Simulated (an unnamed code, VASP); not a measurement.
## V in VASP and in the unnamed code

File INCAR:

```
  ALGO = Normal
  EDIFF = 1E-8
  ENCUT = 520
  GGA = PE
  ISIF = 2
  ISMEAR = -1
  ISPIN = 2
  LASPH = True
  LCHARG = False
  LEFG = True
  LMAXMIX = 4
  LORBIT = 11
  LREAL = False
  LWAVE = False
  MAGMOM = 1.5 1.5
  NBANDS = 24
  NELM = 150
  PREC = Accurate
  SIGMA = 0.08
```

KPOINTS

```
k-points
0
Gamma
  10 10 10
```

POSCAR

```
V
1.0
    0.0000000000      2.7560689890      2.7560689890
    2.7560689890      0.0000000000      2.7560689890
    2.7560689890      2.7560689890      0.0000000000
V
2
Direct
    0.0000000000      0.0000000000      0.0000000000
    0.2500000000      0.2500000000      0.2500000000
```

Input for the unnamed code:

```yaml
crystal:
  lattice:
    - [0.0, 2.756068989, 2.756068989]
    - [2.756068989, 0.0, 2.756068989]
    - [2.756068989, 2.756068989, 0.0]
  atoms:
    - { symbol: V, position: [0.0, 0.0, 0.0], spin: 1.5 }
    - { symbol: V, position: [0.25, 0.25, 0.25], spin: 1.5 }
magnetization:
  spin_polarized: true
kpoints:
  mp_grid: { grid: [10, 10, 10] }
scf:
  occupations: { method: fermi_dirac, width: 0.08 }
hamiltonian:
  xc: pbe
  pseudopotentials: { kind: paw }
output:
  forces: true
  stress: true
  eigenvalues: true
  efg: { contact_densities: true }
```

Change from the starting cell: volume scaled by 1.025, PAW files.

Alike in both runs: task electric field gradients; functional PBE; k mesh 10 × 10 × 10; occupations fermi-dirac, width 0.08 eV; collinear spin.

```csv
,VASP,unnamed code
version,VASP 6.6.1,unnamed code
potentials or method,"VASP PAW PBE potentials, release 64 (V_sv)","PAW with the unnamed code's default frozen-core files, scalar-relativistic"
plane-wave cutoff (eV),520,420
valence electrons in the cell,26,26
```

|  | VASP | unnamed code | unnamed code less VASP |
| --- | --- | --- | --- |
| pressure (GPa) | -1.2 | -1.4 | -0.22 |
| net moment per atom (μB) | 1.90 | 1.89 | -0.003 |
| size of the moment on the site where the two differ most (μB) | 1.71 | 1.46 | -0.248 |

Site moments also hang on the region over which each program counts them. The functional is the same, so the differences come from potentials, cutoffs and numerics.

How long it took:

- unnamed code: 4.8 s of wall time on 1 thread (processor not recorded), started by `dft run input.yaml --threads 1 --pin off --max-ram 3072MiB --backend cpu --events-out ev --progress --plain --runs-dir out`.

Each run was timed once on a host shared with other jobs, which can slow it. A run may also have computed things that aren't shown. The unnamed code was a development build.
